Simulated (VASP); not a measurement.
# LiGe16 (a cell with a defect) in VASP: relaxation of the atoms with PBE

Aim: the relaxation of the atoms of LiGe16 (a cell with a defect) with PBE.

All numbers are computed with VASP 6.6.1; they aren't measurements. Logs are shortened: lines on timing, memory, paths and dates and some standing lists are left out, and cuts for length are marked.

## 1. The cell of the first run

The cell holds a defect, 17 atoms: a = 8.004 Å, b = 8.004 Å, c = 8.004 Å, α = 60.00°, β = 60.00°, γ = 60.00°.

## 2. Relaxation of the atoms, PBE

INCAR reads:

```
SYSTEM = LiGe16
ALGO = Normal
EDIFF = 1E-7
EDIFFG = -0.08
ENCUT = 520
GGA = PE
IBRION = 2
ISIF = 2
ISMEAR = -1
KPAR = 2
LASPH = .TRUE.
LCHARG = .FALSE.
LREAL = Auto
LWAVE = .FALSE.
NELM = 100
NSW = 45
PREC = Accurate
SIGMA = 0.1
```

KPOINTS reads:

```
k-points
0
G
  2 2 2
  0 0 0
```

POSCAR reads:

```
LiGe16
1.0
    0.0000000000      5.6600000000      5.6600000000
    5.6600000000      0.0000000000      5.6600000000
    5.6600000000      5.6600000000      0.0000000000
Ge Li
16 1
Direct
    0.0000000000      0.0000000000      0.0000000000
    0.1250000000      0.1250000000      0.1250000000
    0.0000000000      0.0000000000      0.5000000000
    0.1250000000      0.1250000000      0.6250000000
    0.0000000000      0.5000000000      0.0000000000
    0.1250000000      0.6250000000      0.1250000000
    0.0000000000      0.5000000000      0.5000000000
    0.1250000000      0.6250000000      0.6250000000
    0.5000000000      0.0000000000      0.0000000000
    0.6250000000      0.1250000000      0.1250000000
    0.5000000000      0.0000000000      0.5000000000
    0.6250000000      0.1250000000      0.6250000000
    0.5000000000      0.5000000000      0.0000000000
    0.6250000000      0.6250000000      0.1250000000
    0.5000000000      0.5000000000      0.5000000000
    0.6250000000      0.6250000000      0.6250000000
    0.7517008000      0.2436393000      0.2414707000
```

Potentials or basis: VASP PAW PBE potentials, release 64 (Ge_d, Li_sv).

Launch:

```bash
$ cat potpaw_PBE.64/Ge_d/POTCAR potpaw_PBE.64/Li_sv/POTCAR > POTCAR
$ mpirun -np 4 vasp_std > vasp.out
```

OUTCAR:

```text
SYSTEM = LiGe16
   EDIFF = 1E-7
   EDIFFG = -0.08
   ENCUT = 520
   GGA = PE
   IBRION = 2
   ISIF = 2
   ISMEAR = -1
   LASPH = .TRUE.
   LREAL = Auto
   NELM = 100
   NSW = 45
   PREC = Accurate

 ion  position               nearest neighbor table
   1  0.000  0.000  0.000-   2 2.45   4 2.45   6 2.45  10 2.45  17 2.75
   2  0.125  0.125  0.125-  17 2.44   3 2.45   5 2.45   9 2.45   1 2.45
   3  0.000  0.000  0.500-   2 2.45   4 2.45   8 2.45  12 2.45
   4  0.125  0.125  0.625-   1 2.45   3 2.45   7 2.45  11 2.45
   5  0.000  0.500  0.000-   2 2.45   6 2.45   8 2.45  14 2.45
   6  0.125  0.625  0.125-   1 2.45   5 2.45   7 2.45  13 2.45
   7  0.000  0.500  0.500-   4 2.45   6 2.45   8 2.45  16 2.45
   8  0.125  0.625  0.625-   3 2.45   5 2.45   7 2.45  15 2.45
   9  0.500  0.000  0.000-   2 2.45  10 2.45  12 2.45  14 2.45
  10  0.625  0.125  0.125-  17 2.37   9 2.45  11 2.45  13 2.45   1 2.45
  11  0.500  0.000  0.500-   4 2.45  10 2.45  12 2.45  16 2.45
  12  0.625  0.125  0.625-   3 2.45   9 2.45  11 2.45  15 2.45  17 2.51
  13  0.500  0.500  0.000-   6 2.45  10 2.45  14 2.45  16 2.45
  14  0.625  0.625  0.125-   5 2.45   9 2.45  13 2.45  15 2.45  17 2.49
  15  0.500  0.500  0.500-   8 2.45  12 2.45  14 2.45  16 2.45
  16  0.625  0.625  0.625-   7 2.45  11 2.45  13 2.45  15 2.45
  17  0.752  0.244  0.241-  10 2.37   2 2.44  14 2.49  12 2.51   1 2.75

  LATTYP: Found a face centered cubic cell.
 ALAT       =    11.3200000000

  Lattice vectors:

 A1 = (   0.0000000000,   5.6600000000,   5.6600000000)
 A2 = (   5.6600000000,   0.0000000000,   5.6600000000)
 A3 = (   5.6600000000,   5.6600000000,   0.0000000000)

Analysis of symmetry for initial positions (statically):
=====================================================================
 Subroutine PRICEL returns:
 Original cell was already a primitive cell.

 Routine SETGRP: Setting up the symmetry group for a
 face centered cubic supercell.

 Subroutine GETGRP returns: Found  1 space group operations
 (whereof  1 operations were pure point group operations)
 out of a pool of 48 trial point group operations.

The static configuration has the point symmetry C_1 .

Analysis of symmetry for dynamics (positions and initial velocities):
=====================================================================
 Subroutine PRICEL returns:
 Original cell was already a primitive cell.

 Routine SETGRP: Setting up the symmetry group for a
 face centered cubic supercell.

 Subroutine GETGRP returns: Found  1 space group operations
 (whereof  1 operations were pure point group operations)
 out of a pool of 48 trial point group operations.

The dynamic configuration has the point symmetry C_1 .

 Subroutine INISYM returns: Found  1 space group operations
 (whereof  1 operations are pure point group operations),
 and found     1 'primitive' translations

----------------------------------------------------------------------------------------

                                     Primitive cell

  volume of cell :     362.6430

  direct lattice vectors                    reciprocal lattice vectors
     0.000000000  5.660000000  5.660000000    -0.088339223  0.088339223  0.088339223
     5.660000000  0.000000000  5.660000000     0.088339223 -0.088339223  0.088339223
     5.660000000  5.660000000  0.000000000     0.088339223  0.088339223 -0.088339223

  length of vectors
     8.004448763  8.004448763  8.004448763     0.153008022  0.153008022  0.153008022

  position of ions in fractional coordinates (direct lattice)
     0.000000000  0.000000000  0.000000000
     0.125000000  0.125000000  0.125000000
     0.000000000  0.000000000  0.500000000
     0.125000000  0.125000000  0.625000000
     0.000000000  0.500000000  0.000000000
     0.125000000  0.625000000  0.125000000
[... 9 lines left out ...]
     0.625000000  0.625000000  0.625000000
     0.751700800  0.243639300  0.241470700

  ion indices of the primitive-cell ions
   primitive index   ion index
                 1           1
                 2           2
                 3           3
                 4           4
                 5           5
                 6           6
[... 9 lines left out ...]
                16          16
                17          17

----------------------------------------------------------------------------------------

 KPOINTS: k-points

Automatic generation of k-mesh.
 Grid dimensions read from file:
 generate k-points for:    2    2    2

 Generating k-lattice:

  Cartesian coordinates                     Fractional coordinates (reciprocal lattice)
    -0.044169611  0.044169611  0.044169611     0.500000000  0.000000000  0.000000000
     0.044169611 -0.044169611  0.044169611     0.000000000  0.500000000  0.000000000
     0.044169611  0.044169611 -0.044169611     0.000000000  0.000000000  0.500000000

  Length of vectors
     0.076504011  0.076504011  0.076504011

  Shift w.r.t. Gamma in fractional coordinates (k-lattice)
     0.000000000  0.000000000  0.000000000

 Subroutine IBZKPT returns following result:
 ===========================================

 Found      8 irreducible k-points:

 Following reciprocal coordinates:
            Coordinates               Weight
  0.000000  0.000000  0.000000      1.000000
  0.500000  0.000000  0.000000      1.000000
  0.000000  0.500000  0.000000      1.000000
  0.000000  0.000000  0.500000      1.000000
  0.500000  0.500000  0.500000      1.000000
  0.500000  0.500000  0.000000      1.000000
  0.000000  0.500000  0.500000      1.000000
  0.500000  0.000000  0.500000      1.000000
   k-points           NKPTS =      8   k-points in BZ     NKDIM =      8   number of bands    NBANDS=    136
   number of dos      NEDOS =    301   number of ions     NIONS =     17
   total plane-waves  NPLWV = 216000
   dimension x,y,z NGX =    60 NGY =   60 NGZ =   60
   dimension x,y,z NGXF=   120 NGYF=  120 NGZF=  120
   ions per type =              16   1
   NGX,Y,Z   is equivalent  to a cutoff of  12.46, 12.46, 12.46 a.u.
   NGXF,Y,Z  is equivalent  to a cutoff of  24.92, 24.92, 24.92 a.u.
 SYSTEM =  LiGe16
   PREC   = accura    normal or accurate (medium, high low for compatibility)
   ISTART =      0    job   : 0-new  1-cont  2-samecut
   ICHARG =      2    charge: 1-file 2-atom 10-const
   ISPIN  =      1    spin polarized calculation?
   LNONCOLLINEAR =      F non collinear calculations
   LSORBIT =      F    spin-orbit coupling
   LASPH  =      T    aspherical Exc in radial PAW
   ENCUT  =  520.0 eV  38.22 Ry    6.18 a.u.  14.88 14.88 14.88*2*pi/ulx,y,z
   NELM   =    100;   NELMIN=  2; NELMDL= -5     # of ELM steps
   EDIFF  = 0.1E-06   stopping-criterion for ELM
   LREAL  =      T    real-space projection
   EDIFFG = -.8E-01   stopping-criterion for IOM
   NSW    =     45    number of steps for IOM
   IBRION =      2    ionic relax: 0-MD 1-quasi-New 2-CG
   NFREE  =      1    steps in history (QN), initial steepest desc. (CG)
   ISIF   =      2    stress and relaxation
   ISYM   =      2    0-nonsym 1-usesym 2-fastsym
   POTIM  = 0.5000    time-step for ionic-motion
   TEBEG  =    0.0;   TEEND  =   0.0 temperature during run
   PSTRESS=    0.0 pullay stress
   NELECT =     227.0000    total number of electrons
   NUPDOWN=      -1.0000    fix difference up-down
   EMIN   =  10.00;   EMAX   =-10.00  energy-range for DOS
   EFERMI =   0.00;   METHOD = LEGACY
   ISMEAR =    -1;   SIGMA  =   0.10  broadening in eV -4-tet -1-fermi 0-gaus
   EFERMI_NEDOS =   21; number of points for ismear=-14 and -15
   IALGO  =     38    algorithm
   IMIX   =      4    mixing-type and parameters
     AMIX     =   0.40;   BMIX     =  1.00
     AMIX_MAG =   1.60;   BMIX_MAG =  1.00
  volume/ion in A,a.u.               =      21.33       143.96
  Fermi-wavevector in a.u.,A,eV,Ry     =   1.400416  2.646402 26.683264  1.961165
  Thomas-Fermi vector in A             =   2.523379
   LORBIT       =      0    0 simple, 1 ext, 2 COOP (PROOUT), +10 PAW based schemes
   GGA     = PE    functional components
   LHFCALC =     F    Hartree Fock is set to
   AEXX    =    0.0000 exact exchange contribution
   IVDW    =     0    specifies the selected vdW correction
   LEPSILON=     F    determine dielectric tensor
   LRPA    =     F    only Hartree local field effects (RPA)
 conjugate gradient relaxation of ions
 non-spin polarized calculation
  energy-cutoff  :      520.00
  volume of cell :      362.64
 maximum number of plane-waves:      9841
 NGX is ok and might be reduce to    60

--------------------------------------- Ionic step        1  -------------------------------------------

 number of electron     227.0000167 magnetization

 Free energy of the ion-electron system (eV)
  ---------------------------------------------------
  ext. energy  EPLUGINS =         0.00000000
  ---------------------------------------------------
  free energy    TOTEN  =       -71.78045536 eV

  energy without entropy =      -71.65111114  energy(sigma->0) =      -71.71578325

------------------------ aborting loop because EDIFF is reached ----------------------------------------

  FORCE on cell =-STRESS in cart. coord.  units (eV):
  Direction    XX          YY          ZZ          XY          YZ          ZX
  --------------------------------------------------------------------------------------
  -------------------------------------------------------------------------------------
  Total       16.1815275     16.1674135     16.1662066      0.1393897      0.3776152      0.1857034
  in kB       71.4909072     71.4285508     71.4232188      0.6158317      1.6683255      0.8204481
  external PRESSURE =      71.4475589 kB  Pullay stress =       0.0000000 kB
[... 291 lines left out ...]
  energy  without entropy=      -71.7485670287  energy(sigma->0) =      -71.81274436

--------------------------------------- Ionic step        7  -------------------------------------------

 number of electron     227.0000024 magnetization

 Free energy of the ion-electron system (eV)
  ---------------------------------------------------
  ext. energy  EPLUGINS =         0.00000000
  ---------------------------------------------------
  free energy    TOTEN  =       -71.87755906 eV

  energy without entropy =      -71.74920205  energy(sigma->0) =      -71.81338055

 E-fermi :   5.4300     XC(G=0): -10.0050

 val. band max:        5.3612769830   @ k =   0.0000   0.0000   0.0000
 cond. band min:       5.7165318258   @ k =   0.0000   0.0000   0.5000
 fundamental gap:      0.3552548428
 Fermi energy:         5.4300377368

 k-point     1 :       0.0000    0.0000    0.0000
  band No.  band energies     occupation
      1     -41.9375      2.00000
      2     -19.7241      2.00000
      3     -19.7221      2.00000
      4     -19.7212      2.00000
      5     -19.6431      2.00000
      6     -19.6431      2.00000
[... 1013 lines left out ...]
    124       9.3703      0.00000
    125       9.4647      0.00000
 [bands above 125 left out]

------------------------ aborting loop because EDIFF is reached ----------------------------------------

  FORCE on cell =-STRESS in cart. coord.  units (eV):
  Direction    XX          YY          ZZ          XY          YZ          ZX
  --------------------------------------------------------------------------------------
  -------------------------------------------------------------------------------------
  Total       16.0108692     16.0046642     16.0038293      0.0297885      0.1063573      0.0462164
  in kB       70.7369290     70.7095150     70.7058266      0.1316075      0.4698925      0.2041865
  external PRESSURE =      70.7174236 kB  Pullay stress =       0.0000000 kB
[... 32 lines left out ...]
  FREE ENERGIE OF THE ION-ELECTRON SYSTEM (eV)
  ---------------------------------------------------
  free  energy   TOTEN  =       -71.8775590564 eV

  energy  without entropy=      -71.7492020503  energy(sigma->0) =      -71.81338055

 reached required accuracy - stopping structural energy minimisation
```

Run time: 14 min. Hardware: 4 MPI ranks of Intel Xeon Platinum 8488C (Sapphire Rapids), shared host; peak memory 0.43 GiB.

What came out:

| Quantity | Value |
| --- | --- |
| Free energy | -71.8776 eV |
| Energy gained by relaxing | 5.7 meV/atom |
| Ionic steps | 7 |
| Largest force after relaxing | 0.047 eV/Å |
| Band gap on the k mesh | zero (an odd number of electrons rules out a gap without spin polarisation) |

Forces in eV/Å, atoms in the order of the input:
```
Ge   0.031 -0.010 -0.011
Ge  -0.030  0.017  0.019
Ge  -0.005 -0.037  0.012
Ge   0.007  0.007 -0.002
Ge  -0.003  0.010 -0.037
Ge   0.005 -0.002  0.007
Ge   0.004  0.002  0.001
Ge  -0.004 -0.010 -0.012
Ge  -0.020 -0.012 -0.011
Ge  -0.004  0.002  0.003
Ge  -0.018 -0.020  0.034
Ge   0.021  0.026 -0.031
Ge  -0.016  0.034 -0.019
Ge   0.019 -0.032  0.027
Ge  -0.037  0.001  0.004
Ge   0.005  0.008  0.006
Li   0.043  0.018  0.008
```

Step by step:
| step | energy change (eV) | largest force (eV/Å) | pressure (GPa) |
| --- | --- | --- | --- |
| 1 | 0.0000 | 0.9061 | 7.14 |
| 2 | -0.0840 | 0.1976 | 7.08 |
| 3 | -0.0904 | 0.1905 | 7.07 |
| 4 | -0.0943 | 0.1412 | 7.07 |
| 5 | -0.0947 | 0.1370 | 7.07 |
| 6 | -0.0965 | 0.0940 | 7.07 |
| 7 | -0.0971 | 0.0474 | 7.07 |

Final structure:
```xyz
17
Lattice="0.0000 5.6600 5.6600 5.6600 0.0000 5.6600 5.6600 5.6600 0.0000" Properties=species:S:1:pos:R:3 pbc="T T T"
Ge   11.2899    5.6582    5.6582
Ge    1.3917    1.4374    1.4373
Ge    8.4887    2.8582    5.6612
Ge    4.2539    4.2343    1.4251
Ge    8.4890    5.6609    2.8584
Ge    4.2543    1.4252    4.2341
Ge    5.6615    8.4906    8.4903
Ge    7.0665    4.2370    4.2372
Ge   11.3047    8.4828    8.4850
Ge    1.3825    4.2126    4.2126
Ge    8.4870    5.6570    8.4612
Ge    4.2597    7.0896    4.2297
Ge    8.4872    8.4609    5.6572
Ge    4.2613    4.2281    7.0911
Ge    5.6878    5.6597    5.6602
Ge    7.0651    7.0835    7.0838
Li    2.7949    5.6453    5.6512
```

Caveat: the k points lie up to 0.48 Å⁻¹ apart, too coarse for converged energies and pressures of a metal; the cutoff is under 1.25 times the usual one of these potentials, so pressure, stress and relaxed cells hold a basis-set (Pulay) error; an odd number of electrons without spin polarisation forces a metal; a magnetic or distorted state may lie lower; the relaxation stopped at a loose force limit of 0.08 eV/Å, so its end isn't a converged minimum.

The gap in the log of VASP goes by the Fermi energy; the results here count the filled bands.